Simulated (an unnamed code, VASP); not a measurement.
**SnSe in VASP and in the unnamed code**

INCAR

```
SYSTEM = SnSe
  ALGO = Normal
  EDIFF = 1E-6
  EDIFFG = -0.005
  ENCUT = 600
  GGA = PE
  IBRION = 2
  ISIF = 3
  ISMEAR = -1
  LASPH = .TRUE.
  LCHARG = .FALSE.
  LREAL = .FALSE.
  LWAVE = .FALSE.
  NELM = 100
  NSW = 60
  PREC = Accurate
  SIGMA = 0.08
```

KPOINTS

```
k-points
0
G
  14 14 14
  0 0 0
```

Contents of POSCAR:

```
SnSe
1.0
    3.0546685047      0.0000000000      0.0000000000
    0.0000000000      3.0546685047      0.0000000000
    0.0000000000      0.0000000000      3.0546685047
Sn Se
1 1
Direct
    0.0000000000      0.0000000000      0.0000000000
    0.5000000000      0.5000000000      0.5000000000
```

Input for the unnamed code:

```yaml
crystal:
  lattice:
    - [3.0546685047, 0.0, 0.0]
    - [0.0, 3.0546685047, 0.0]
    - [0.0, 0.0, 3.0546685047]
  atoms:
    - { symbol: Sn, position: [0.0, 0.0, 0.0] }
    - { symbol: Se, position: [0.5, 0.5, 0.5] }
kpoints:
  mp_grid: { grid: [14, 14, 14] }
scf:
  occupations: { method: fermi_dirac, width: 0.08 }
hamiltonian:
  xc: pbe
  pseudopotentials: { kind: paw }
output:
  forces: true
  stress: true
relax:
  f_tol: 0.005
  max_steps: 40
  cell: {}
```

Alike in both runs: task relaxation of cell and atoms; functional PBE; k mesh 14 × 14 × 14; occupations fermi-dirac, width 0.08 eV; no spin polarisation.

|  | VASP | unnamed code |
| --- | --- | --- |
| version | VASP 6.6.1 | unnamed code |
| potentials or method | VASP PAW PBE potentials, release 64 (Sn_d, Se) | PAW with the unnamed code's default frozen-core files, scalar-relativistic |
| plane-wave cutoff (eV) | 600 | 420 |
| valence electrons in the cell | 20 | 30 |

The unnamed code gave:

| Quantity | Value |
| --- | --- |
| relaxed volume (Å³/atom) | 24.93 |
| relaxed length of the cell vector where the two differ most in proportion (Å) | 3.680 |

Which values does VASP return?

Relaxed volume (Å³/atom): 24.95; relaxed length of the cell vector where the two differ most in proportion (Å): 3.681.

VASP's potentials hold 20 valence electrons a cell and the unnamed code's 30, so a difference there can come from the potentials and not from the codes.

Noted on VASP's run: the volume moved by over 15 %.

Run times:

- unnamed code: 27 s of wall time on 1 thread of an Intel Xeon 6975P-C (Granite Rapids), started by `dft run input.yaml --threads 1 --pin off --max-ram 2048MiB --backend cpu --events-out ev --progress --plain --runs-dir out`.

Each run was timed once on a shared host, so it is rough. The unnamed code's time covers its whole relaxation, of 11 steps. The unnamed code was a development build.
